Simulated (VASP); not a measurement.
# HfCS2O: single point with PBE+D3(BJ)

The system is HfCS2O, a slab with vacuum.

```xyz
5
Lattice="3.5129 0.0000 0.0000 -1.7564 3.0423 0.0000 0.0000 0.0000 22.0900" Properties=species:S:1:pos:R:3 pbc="T T T"
Hf    0.0000    0.0000    5.5700
S     0.0000    2.0282    7.1400
S     0.0000    2.0282    4.0000
O    -0.5855    4.0563   10.3400
C    -0.5855    4.0563   11.4900
```

| Quantity | Value |
| --- | --- |
| Program | VASP 6.6.1 |
| Task | single point |
| Functional | PBE |
| Dispersion | D3(BJ) |
| Potentials or basis | VASP PAW PBE potentials, release 64 (Hf_pv, S, O, C) |
| Cutoff | 520 eV |
| k mesh | 9 × 9 × 1 |
| Occupations | gaussian, width 0.05 eV |
| Spin | no spin polarisation |
| Dipole correction | yes |
| Further INCAR settings | ALGO = Normal; EDIFF = 1e-06; NBANDS = 24; NELMDL = -8 |

- Largest force: 0.733 eV/Å
- Band gap on the k mesh: 1.09 eV (least direct gap 1.42 eV)
- Dispersion energy per atom: -0.174 eV

Forces on the atoms (eV/Å):
```
Hf   0.000  0.000  0.019
S   -0.013  0.008 -0.067
S    0.002 -0.001  0.067
O    0.013 -0.008  0.714
C   -0.002  0.001 -0.733
```

Levels at points of the mesh, in eV from the valence-band top:
| k point | band 14 | band 15 | band 16 | band 17 | band 18 | band 19 |
| --- | --- | --- | --- | --- | --- | --- |
| (0.00, 0.00, 0.00) | -0.38 | -0.38 | -0.32 | 2.78 | 4.36 | 4.36 |

Run time: 6.6 min on 1 thread of Intel(R) Xeon(R) Platinum 8488C (Sapphire Rapids), on a shared host, peak memory 0.53 GiB.

Caveat: spin-orbit coupling is left out, which moves the levels of the heavy elements.
